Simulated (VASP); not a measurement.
# Ir4O in VASP: notebook

Runs on Ir4O. Level: PBE. Tasks: relaxation of the atoms, single point.

Everything below comes from runs of VASP 6.6.1. Logs are shortened: lines on timing, memory, paths and dates and some standing lists are left out, and cuts for length are marked.

### 1 The cell of the first run

The cell holds a slab with vacuum, 5 atoms: a = 2.737 Å, b = 3.870 Å, c = 19.460 Å, α = 90.00°, β = 90.00°, γ = 90.00°.

### 2 Relaxation of the atoms, PBE

File INCAR:

```
PREC     = Accurate       # precision mode
ENCUT    = 520            # plane-wave cutoff, eV
EDIFF    = 1E-7           # SCF threshold, eV
ISMEAR   = 0              # smearing method
SIGMA    = 0.1            # smearing width, eV
LREAL    = F              # projectors in reciprocal space
LASPH    = T              # aspherical terms in the spheres
NELM     = 100            # most SCF steps
ALGO     = Normal         # electronic algorithm
ISIF     = 2              # what is computed and relaxed
LWAVE    = F              # write WAVECAR
LCHARG   = F              # write CHGCAR
LDIPOL   = T            
IDIPOL   = 3            
DIPOL    = 0.5 0.5 0.337
GGA      = PE             # functional
IBRION   = 2              # ionic algorithm
NSW      = 36             # ionic steps
EDIFFG   = -0.025         # ionic threshold
```

File KPOINTS:

```
Automatic mesh
0
Gamma
  10 7 1
```

File POSCAR:

```
Ir4O
1.0
    2.7367600872      0.0000000000      0.0000000000
    0.0000000000      3.8703632323      0.0000000000
    0.0000000000      0.0000000000     19.4599433730
Ir O
4 1
Selective dynamics
Direct
    0.5000000000      0.5000000000      0.2055504440  F F F
    0.0000000000      0.0000000000      0.2758682254  F F F
    0.5000000000      0.5000000000      0.3454282605  F F F
    0.0000000000      0.0000000000      0.4090424736  F F F
    0.5000000000      0.5000000000      0.4491238912  F F T
```

Potentials or basis: VASP PAW PBE potentials, release 64 (Ir, O).

Launch:

```sh
> cat potpaw_PBE.64/Ir/POTCAR potpaw_PBE.64/O/POTCAR > POTCAR
> mpirun -np 1 vasp_std > vasp.out
```

OUTCAR:

```text
PREC = Accurate
   ENCUT = 520
   EDIFF = 1E-7
   ISMEAR = 0
   LREAL = F
   LASPH = T
   NELM = 100
   ISIF = 2
   GGA = PE
   IBRION = 2
   NSW = 36
   EDIFFG = -0.025

 ion  position               nearest neighbor table
   1  0.500  0.500  0.206-   3 2.72   2 2.74   2 2.74   2 2.74   2 2.74
   2  0.000  0.000  0.276-   4 2.59   3 2.73   3 2.73   3 2.73   3 2.73   1 2.74   1 2.74   1 2.74
                             1 2.74
   3  0.500  0.500  0.345-   5 2.02   4 2.67   4 2.67   4 2.67   4 2.67   1 2.72   2 2.73   2 2.73
                             2 2.73   2 2.73
   4  0.000  0.000  0.409-   5 2.50   5 2.50   5 2.50   5 2.50   2 2.59   3 2.67   3 2.67   3 2.67
                             3 2.67
   5  0.500  0.500  0.449-   3 2.02   4 2.50   4 2.50   4 2.50   4 2.50

  LATTYP: Found a simple orthorhombic cell.
 ALAT       =     2.7367600872
 B/A-ratio  =     1.4142135624
 C/A-ratio  =     7.1105770155

  Lattice vectors:

 A1 = (   2.7367600872,   0.0000000000,   0.0000000000)
 A2 = (   0.0000000000,   3.8703632323,   0.0000000000)
 A3 = (   0.0000000000,   0.0000000000,  19.4599433730)

Analysis of symmetry for initial positions (statically):
=====================================================================
 Subroutine PRICEL returns:
 Original cell was already a primitive cell.

 Routine SETGRP: Setting up the symmetry group for a
 simple orthorhombic supercell.

 Subroutine GETGRP returns: Found  4 space group operations
 (whereof  4 operations were pure point group operations)
 out of a pool of  8 trial point group operations.

The static configuration has the point symmetry C_2v.

Analysis of symmetry for dynamics (positions and initial velocities):
=====================================================================
 Subroutine PRICEL returns:
 Original cell was already a primitive cell.

 Routine SETGRP: Setting up the symmetry group for a
 simple orthorhombic supercell.

 Subroutine GETGRP returns: Found  4 space group operations
 (whereof  4 operations were pure point group operations)
 out of a pool of  8 trial point group operations.

The dynamic configuration has the point symmetry C_2v.

Analysis of constrained symmetry for selective dynamics:
=====================================================================
 Subroutine PRICEL returns:
 Original cell was already a primitive cell.

 Routine SETGRP: Setting up the symmetry group for a
 simple orthorhombic supercell.

 Subroutine GETGRP returns: Found  4 space group operations
 (whereof  4 operations were pure point group operations)
 out of a pool of  8 trial point group operations.

The constrained configuration has the point symmetry C_2v.

 Subroutine INISYM returns: Found  4 space group operations
 (whereof  4 operations are pure point group operations),
 and found     1 'primitive' translations

----------------------------------------------------------------------------------------

                                     Primitive cell

  volume of cell :     206.1247

  direct lattice vectors                    reciprocal lattice vectors
     2.736760087  0.000000000  0.000000000     0.365395566  0.000000000  0.000000000
     0.000000000  3.870363232  0.000000000     0.000000000  0.258373682  0.000000000
     0.000000000  0.000000000 19.459943373     0.000000000  0.000000000  0.051387611

  length of vectors
     2.736760087  3.870363232 19.459943373     0.365395566  0.258373682  0.051387611

  position of ions in fractional coordinates (direct lattice)
     0.500000000  0.500000000  0.205550444
     0.000000000  0.000000000  0.275868225
     0.500000000  0.500000000  0.345428261
     0.000000000  0.000000000  0.409042474
     0.500000000  0.500000000  0.449123891

  ion indices of the primitive-cell ions
   primitive index   ion index
                 1           1
                 2           2
                 3           3
                 4           4
                 5           5

----------------------------------------------------------------------------------------

 KPOINTS: Automatic mesh

Automatic generation of k-mesh.
 Grid dimensions read from file:
 generate k-points for:   10    7    1

 Generating k-lattice:

  Cartesian coordinates                     Fractional coordinates (reciprocal lattice)
     0.036539557  0.000000000  0.000000000     0.100000000  0.000000000  0.000000000
     0.000000000  0.036910526  0.000000000     0.000000000  0.142857143  0.000000000
     0.000000000  0.000000000  0.051387611     0.000000000  0.000000000  1.000000000

  Length of vectors
     0.036539557  0.036910526  0.051387611

  Shift w.r.t. Gamma in fractional coordinates (k-lattice)
     0.000000000  0.000000000  0.000000000

 Subroutine IBZKPT returns following result:
 ===========================================

 Found     24 irreducible k-points:

 Following reciprocal coordinates:
            Coordinates               Weight
  0.000000  0.000000  0.000000      1.000000
  0.100000  0.000000  0.000000      2.000000
  0.200000  0.000000  0.000000      2.000000
  0.300000  0.000000  0.000000      2.000000
  0.400000  0.000000  0.000000      2.000000
  0.500000  0.000000  0.000000      1.000000
[... 16 lines left out ...]
  0.400000  0.428571  0.000000      4.000000
  0.500000  0.428571  0.000000      2.000000
   k-points           NKPTS =     24   k-points in BZ     NKDIM =     24   number of bands    NBANDS=     25
   number of dos      NEDOS =    301   number of ions     NIONS =      5
   total plane-waves  NPLWV =  90000
   dimension x,y,z NGX =    20 NGY =   30 NGZ =  150
   dimension x,y,z NGXF=    40 NGYF=   60 NGZF=  300
   ions per type =               4   1
   NGX,Y,Z   is equivalent  to a cutoff of  12.15, 12.89, 12.81 a.u.
   NGXF,Y,Z  is equivalent  to a cutoff of  24.30, 25.77, 25.63 a.u.
 SYSTEM =  unknown system
   PREC   = accura    normal or accurate (medium, high low for compatibility)
   ISTART =      0    job   : 0-new  1-cont  2-samecut
   ICHARG =      2    charge: 1-file 2-atom 10-const
   ISPIN  =      1    spin polarized calculation?
   LNONCOLLINEAR =      F non collinear calculations
   LSORBIT =      F    spin-orbit coupling
   LASPH  =      T    aspherical Exc in radial PAW
   ENCUT  =  520.0 eV  38.22 Ry    6.18 a.u.   5.09  7.20 36.18*2*pi/ulx,y,z
   NELM   =    100;   NELMIN=  2; NELMDL= -5     # of ELM steps
   EDIFF  = 0.1E-06   stopping-criterion for ELM
   LREAL  =      F    real-space projection
   EDIFFG = -.3E-01   stopping-criterion for IOM
   NSW    =     36    number of steps for IOM
   IBRION =      2    ionic relax: 0-MD 1-quasi-New 2-CG
   NFREE  =      1    steps in history (QN), initial steepest desc. (CG)
   ISIF   =      2    stress and relaxation
   ISYM   =      2    0-nonsym 1-usesym 2-fastsym
   POTIM  = 0.5000    time-step for ionic-motion
   TEBEG  =    0.0;   TEEND  =   0.0 temperature during run
   PSTRESS=    0.0 pullay stress
   NELECT =      42.0000    total number of electrons
   NUPDOWN=      -1.0000    fix difference up-down
   EMIN   =  10.00;   EMAX   =-10.00  energy-range for DOS
   EFERMI =   0.00;   METHOD = LEGACY
   ISMEAR =     0;   SIGMA  =   0.10  broadening in eV -4-tet -1-fermi 0-gaus
   EFERMI_NEDOS =   21; number of points for ismear=-14 and -15
   IALGO  =     38    algorithm
   IMIX   =      4    mixing-type and parameters
     AMIX     =   0.40;   BMIX     =  1.00
     AMIX_MAG =   1.60;   BMIX_MAG =  1.00
  volume/ion in A,a.u.               =      41.22       278.20
  Fermi-wavevector in a.u.,A,eV,Ry     =   0.963344  1.820456 12.626629  0.928031
  Thomas-Fermi vector in A             =   2.092881
   LORBIT       =      0    0 simple, 1 ext, 2 COOP (PROOUT), +10 PAW based schemes
   GGA     = PE    functional components
   LHFCALC =     F    Hartree Fock is set to
   AEXX    =    0.0000 exact exchange contribution
   IVDW    =     0    specifies the selected vdW correction
   LEPSILON=     F    determine dielectric tensor
   LRPA    =     F    only Hartree local field effects (RPA)
 conjugate gradient relaxation of ions
 non-spin polarized calculation
 Gauss-broadening in eV      SIGMA  =   0.10
  energy-cutoff  :      520.00
  volume of cell :      206.12
 maximum number of plane-waves:      5602
   NGX = 11   NGY = 15   NGZ = 73

 dipolmoment           0.000000      0.000000     -0.141751 electrons x Angstroem

--------------------------------------- Ionic step        1  -------------------------------------------

 number of electron      41.9999998 magnetization

 Free energy of the ion-electron system (eV)
  ---------------------------------------------------
  ext. energy  EPLUGINS =         0.00000000
  ---------------------------------------------------
  free energy    TOTEN  =       -36.89557185 eV

  energy without entropy =      -36.86567971  energy(sigma->0) =      -36.88062578

------------------------ aborting loop because EDIFF is reached ----------------------------------------

  FORCE on cell =-STRESS in cart. coord.  units (eV):
  Direction    XX          YY          ZZ          XY          YZ          ZX
  --------------------------------------------------------------------------------------
  -------------------------------------------------------------------------------------
  Total       -3.1437696     -3.8601085     -0.9430485      0.0000000      0.0000000      0.0000000
  in kB      -24.4360645    -30.0040634     -7.3301788      0.0000000      0.0000000      0.0000000
  external PRESSURE =     -20.5901022 kB  Pullay stress =       0.0000000 kB
[... 63 lines left out ...]
  energy  without entropy=      -36.8677360415  energy(sigma->0) =      -36.88284276

--------------------------------------- Ionic step        3  -------------------------------------------

 number of electron      41.9999996 magnetization

 dipolmoment           0.000000      0.000000      0.026515 electrons x Angstroem

 Free energy of the ion-electron system (eV)
  ---------------------------------------------------
  ext. energy  EPLUGINS =         0.00000000
  ---------------------------------------------------
  free energy    TOTEN  =       -36.89803415 eV

  energy without entropy =      -36.86774691  energy(sigma->0) =      -36.88289053

 E-fermi :  -0.6951     XC(G=0):  -5.2189

 val. band max:       -0.7064151330   @ k =   0.5000   0.4286   0.0000
 cond. band min:      -0.6829407570   @ k =   0.2000   0.4286   0.0000
 fundamental gap:      0.0234743760
 Fermi energy:        -0.6951029422

 k-point     1 :       0.0000    0.0000    0.0000
  band No.  band energies     occupation
      1     -19.7666      2.00000
      2     -10.2605      2.00000
      3      -7.9192      2.00000
      4      -7.6988      2.00000
      5      -6.8778      2.00000
      6      -6.2464      2.00000
[... 661 lines left out ...]
     24       0.7455      0.00000
     25       2.2693      0.00000

------------------------ aborting loop because EDIFF is reached ----------------------------------------

 vacuum level on the upper side and lower side of the slab       (xc-potential included)         0.213        -0.228

  FORCE on cell =-STRESS in cart. coord.  units (eV):
  Direction    XX          YY          ZZ          XY          YZ          ZX
  --------------------------------------------------------------------------------------
  -------------------------------------------------------------------------------------
  Total       -3.0701498     -3.7430589     -0.3377361      0.0000000      0.0000000      0.0000000
  in kB      -23.8638291    -29.0942532     -2.6251740      0.0000000      0.0000000      0.0000000
  external PRESSURE =     -18.5277521 kB  Pullay stress =       0.0000000 kB

 VOLUME and BASIS-vectors are now :
 -----------------------------------------------------------------------------
  energy-cutoff  :      520.00
  volume of cell :      206.12
      direct lattice vectors                 reciprocal lattice vectors
     2.736760087  0.000000000  0.000000000     0.365395566  0.000000000  0.000000000
     0.000000000  3.870363232  0.000000000     0.000000000  0.258373682  0.000000000
     0.000000000  0.000000000 19.459943373     0.000000000  0.000000000  0.051387611
[... 11 lines left out ...]
  FREE ENERGIE OF THE ION-ELECTRON SYSTEM (eV)
  ---------------------------------------------------
  free  energy   TOTEN  =       -36.8980341517 eV

  energy  without entropy=      -36.8677469087  energy(sigma->0) =      -36.88289053

 reached required accuracy - stopping structural energy minimisation

 vacuum level on the upper side and lower side of the slab         4.856         4.404
```

Wall time 6.1 min (1 thread of Intel Xeon Platinum 8488C (Sapphire Rapids), shared host); peak memory 0.36 GiB.

What came out:

```yaml
Free_energy: -36.8980 eV
Energy_gained_by_relaxing: 0.5 meV/atom
Ionic_steps: 3
Band_gap_on_the_k_mesh: zero (bands 21 and 22 overlap by 1.03 eV)
```

The path:
```csv
step,energy change (eV),largest force on free atoms (eV/Å),pressure (GPa)
1,0.0000,0.2866,-2.06
2,-0.0024,0.0539,-1.89
3,-0.0025,0.0007,-1.85
```

Final structure:
```yaml
crystal:
  lattice:
    - [2.73676, 0.00000, 0.00000]
    - [0.00000, 3.87036, 0.00000]
    - [0.00000, 0.00000, 19.45994]
  atoms:
    - { symbol: Ir, position: [0.50000, 0.50000, 0.20555] }
    - { symbol: Ir, position: [0.00000, 0.00000, 0.27587] }
    - { symbol: Ir, position: [0.50000, 0.50000, 0.34543] }
    - { symbol: Ir, position: [0.00000, 0.00000, 0.40904] }
    - { symbol: O, position: [0.50000, 0.50000, 0.44826] }
```

Levels at points of the mesh, in eV from the Fermi level:
```
           k point  band 19  band 20  band 21  band 22  band 23  band 24
(0.00, 0.00, 0.00)    -1.25    -0.81    -0.49     0.11     0.58     0.70
(0.50, 0.00, 0.00)     0.03     0.25     0.44     0.70     0.99     1.29
```

Caveat: spin-orbit coupling is left out, which moves the levels of the heavy elements.

[end of part 1 of 2]

The gap in the log of VASP goes by the Fermi energy; the results here count the filled bands.